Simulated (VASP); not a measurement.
The system is Si3Ge5.

```
Si Ge
1.0
    11.16665    0.00000    0.00000
     0.00000   11.16665    0.00000
     0.00000    0.00000   11.16665
Si Ge
24 40
Direct
  0.00146 0.99644 0.00023
  0.00093 0.50138 0.99796
  0.99823 0.50368 0.49825
  0.49932 0.99916 0.99856
  0.50079 0.50282 0.00125
  0.24715 0.25154 0.50092
  0.25134 0.75134 0.00123
  0.24697 0.75049 0.49988
  0.37493 0.37362 0.62426
  0.37511 0.87711 0.12337
  0.87193 0.87554 0.12542
  0.87585 0.87443 0.62476
  0.25136 0.50107 0.75106
  0.74884 0.00229 0.74904
  0.37535 0.62257 0.37674
  0.87565 0.12726 0.37429
  0.99863 0.24905 0.25026
  0.00311 0.25114 0.75207
  0.49957 0.24727 0.25108
  0.49972 0.75092 0.25159
  0.12374 0.37198 0.37620
  0.12091 0.37258 0.87410
  0.62763 0.87736 0.37438
  0.62578 0.87464 0.87641
  0.99864 0.00021 0.50218
  0.49874 0.99831 0.50158
  0.49849 0.50278 0.49646
  0.12270 0.12819 0.12560
  0.12488 0.12537 0.62298
  0.12738 0.62376 0.12784
  0.12237 0.62771 0.62845
  0.62846 0.12283 0.12854
  0.62936 0.12511 0.62080
  0.62581 0.62773 0.12475
  0.62409 0.62637 0.62328
  0.24901 0.25136 0.99858
  0.75170 0.25194 0.00246
  0.74987 0.24793 0.49798
  0.75002 0.75325 0.99803
  0.75097 0.75096 0.50056
  0.37737 0.37326 0.12751
  0.37329 0.87569 0.62264
  0.87583 0.37304 0.12749
  0.87632 0.37169 0.62317
  0.25297 0.99955 0.25040
  0.25340 0.99963 0.75094
  0.24926 0.50036 0.24960
  0.74842 0.99930 0.24818
  0.74703 0.49960 0.25096
  0.74783 0.50053 0.75030
  0.37401 0.12577 0.37460
  0.37628 0.12578 0.87490
  0.38065 0.62784 0.87373
  0.87579 0.12687 0.87464
  0.87360 0.62452 0.37454
  0.87890 0.62538 0.87286
  0.00032 0.75058 0.25045
  0.99875 0.75079 0.74907
  0.49943 0.25140 0.74879
  0.49957 0.74966 0.74823
  0.12691 0.87714 0.37632
  0.12554 0.87390 0.87553
  0.62487 0.37392 0.37579
  0.62371 0.37320 0.87583
```

```yaml
Program: VASP 6.6.1
Task: relaxation of volume and atoms at fixed shape
Functional: PBEsol
Potentials_or_basis: VASP PAW PBE potentials, release 64 (Si, Ge_d)
Cutoff: 550 eV
k_mesh: 1 × 1 × 1, shifted
Occupations: fermi-dirac, width 0.05 eV
Spin: no spin polarisation
```

At the start: pressure -0.3 GPa; volume 21.76 Å³/atom.

**Question.** Where does the relaxation end?

**Answer.** Over 12 steps the energy falls by 15.1 meV/atom and the volume is 21.63 Å³/atom (-0.6 %); space group P1 (No. 1, to 0.1 Å) before and after.

Step by step:
| step | energy change (eV) | largest force (eV/Å) | pressure (GPa) | volume (Å³) |
| --- | --- | --- | --- | --- |
| 1 | 0.0000 | 1.3117 | -0.27 | 1392.42 |
| 2 | -0.7951 | 0.3867 | 0.01 | 1384.96 |
| 3 | -0.8140 | 0.4492 | 0.08 | 1383.60 |
| 4 | -0.9181 | 0.1953 | 0.00 | 1384.95 |
| 5 | -0.9362 | 0.2170 | -0.05 | 1385.78 |
| 6 | -0.9545 | 0.0966 | 0.02 | 1384.52 |
| 7 | -0.9568 | 0.0751 | 0.06 | 1383.88 |
| 8 | -0.9621 | 0.0513 | -0.03 | 1385.52 |
| 9 | -0.9625 | 0.0541 | -0.07 | 1386.07 |
| 10 | -0.9646 | 0.0332 | 0.03 | 1384.26 |
| 11 | -0.9647 | 0.0358 | 0.09 | 1383.34 |
| 12 | -0.9659 | 0.0289 | 0.04 | 1384.16 |

Final structure:
```yaml
crystal:
  lattice:
    - [11.14454, 0.00000, 0.00000]
    - [0.00000, 11.14454, 0.00000]
    - [0.00000, 0.00000, 11.14454]
  atoms:
    - { symbol: Si, position: [0.99811, 0.99873, 0.00132] }
    - { symbol: Si, position: [0.00320, 0.49850, 0.99740] }
    - { symbol: Si, position: [0.00251, 0.49749, 0.49846] }
    - { symbol: Si, position: [0.50030, 0.99616, 0.99965] }
    - { symbol: Si, position: [0.49886, 0.50095, 0.00105] }
    - { symbol: Si, position: [0.24854, 0.25458, 0.50027] }
    - { symbol: Si, position: [0.25315, 0.75077, 0.00254] }
    - { symbol: Si, position: [0.25087, 0.74686, 0.49786] }
    - { symbol: Si, position: [0.36975, 0.37599, 0.62509] }
    - { symbol: Si, position: [0.37786, 0.87364, 0.12371] }
    - { symbol: Si, position: [0.87617, 0.87753, 0.12408] }
    - { symbol: Si, position: [0.87295, 0.87789, 0.62733] }
    - { symbol: Si, position: [0.24869, 0.49767, 0.74986] }
    - { symbol: Si, position: [0.75005, 0.99800, 0.75108] }
    - { symbol: Si, position: [0.37451, 0.62942, 0.37440] }
    - { symbol: Si, position: [0.87693, 0.12596, 0.37272] }
    - { symbol: Si, position: [0.00158, 0.25034, 0.25395] }
    - { symbol: Si, position: [0.00276, 0.25209, 0.75250] }
    - { symbol: Si, position: [0.49927, 0.24899, 0.24852] }
    - { symbol: Si, position: [0.49737, 0.75221, 0.25110] }
    - { symbol: Si, position: [0.12423, 0.37424, 0.37697] }
    - { symbol: Si, position: [0.12439, 0.37722, 0.87280] }
    - { symbol: Si, position: [0.62399, 0.87342, 0.37187] }
    - { symbol: Si, position: [0.62623, 0.87927, 0.87572] }
    - { symbol: Ge, position: [0.99726, 0.00143, 0.50085] }
    - { symbol: Ge, position: [0.50074, 0.99846, 0.49677] }
    - { symbol: Ge, position: [0.49384, 0.50067, 0.49938] }
    - { symbol: Ge, position: [0.12118, 0.12515, 0.12516] }
    - { symbol: Ge, position: [0.12536, 0.13021, 0.62569] }
    - { symbol: Ge, position: [0.12651, 0.62408, 0.12166] }
    - { symbol: Ge, position: [0.12703, 0.62239, 0.62241] }
    - { symbol: Ge, position: [0.62188, 0.12244, 0.12510] }
    - { symbol: Ge, position: [0.62752, 0.12275, 0.62578] }
    - { symbol: Ge, position: [0.62065, 0.62777, 0.12504] }
    - { symbol: Ge, position: [0.62433, 0.62549, 0.62426] }
    - { symbol: Ge, position: [0.24750, 0.25253, 0.99867] }
    - { symbol: Ge, position: [0.75066, 0.24912, 0.00068] }
    - { symbol: Ge, position: [0.75285, 0.24827, 0.49775] }
    - { symbol: Ge, position: [0.74991, 0.75478, 0.00066] }
    - { symbol: Ge, position: [0.75016, 0.75389, 0.49997] }
    - { symbol: Ge, position: [0.37741, 0.37576, 0.12633] }
    - { symbol: Ge, position: [0.37296, 0.87224, 0.62236] }
    - { symbol: Ge, position: [0.88035, 0.37550, 0.12588] }
    - { symbol: Ge, position: [0.87999, 0.37447, 0.62517] }
    - { symbol: Ge, position: [0.25240, 0.99902, 0.24760] }
    - { symbol: Ge, position: [0.24938, 0.00021, 0.75007] }
    - { symbol: Ge, position: [0.25012, 0.50035, 0.25430] }
    - { symbol: Ge, position: [0.75183, 0.99843, 0.25094] }
    - { symbol: Ge, position: [0.74934, 0.50121, 0.24946] }
    - { symbol: Ge, position: [0.75101, 0.49996, 0.74964] }
    - { symbol: Ge, position: [0.37411, 0.13004, 0.37535] }
    - { symbol: Ge, position: [0.37677, 0.12365, 0.87718] }
    - { symbol: Ge, position: [0.37287, 0.62326, 0.87660] }
    - { symbol: Ge, position: [0.87740, 0.12327, 0.87309] }
    - { symbol: Ge, position: [0.87749, 0.62447, 0.37672] }
    - { symbol: Ge, position: [0.87693, 0.62480, 0.87702] }
    - { symbol: Ge, position: [0.99941, 0.75119, 0.24626] }
    - { symbol: Ge, position: [0.00014, 0.75156, 0.74809] }
    - { symbol: Ge, position: [0.49793, 0.25170, 0.74749] }
    - { symbol: Ge, position: [0.50155, 0.75204, 0.75346] }
    - { symbol: Ge, position: [0.12671, 0.87351, 0.37643] }
    - { symbol: Ge, position: [0.12591, 0.87487, 0.88013] }
    - { symbol: Ge, position: [0.62192, 0.37300, 0.37322] }
    - { symbol: Ge, position: [0.62326, 0.37703, 0.87703] }
```

Caveat: the PAW data sets were made with another functional, which shifts forces and pressure a little.

The PBEsol cell relaxation behind this (64 atoms in its input) needed 53 min (wall time) on 4 MPI ranks of Intel Xeon 6975P-C (Granite Rapids). Launch command: `mpirun -np 4 vasp_std > vasp.out`. The host was shared with other jobs.
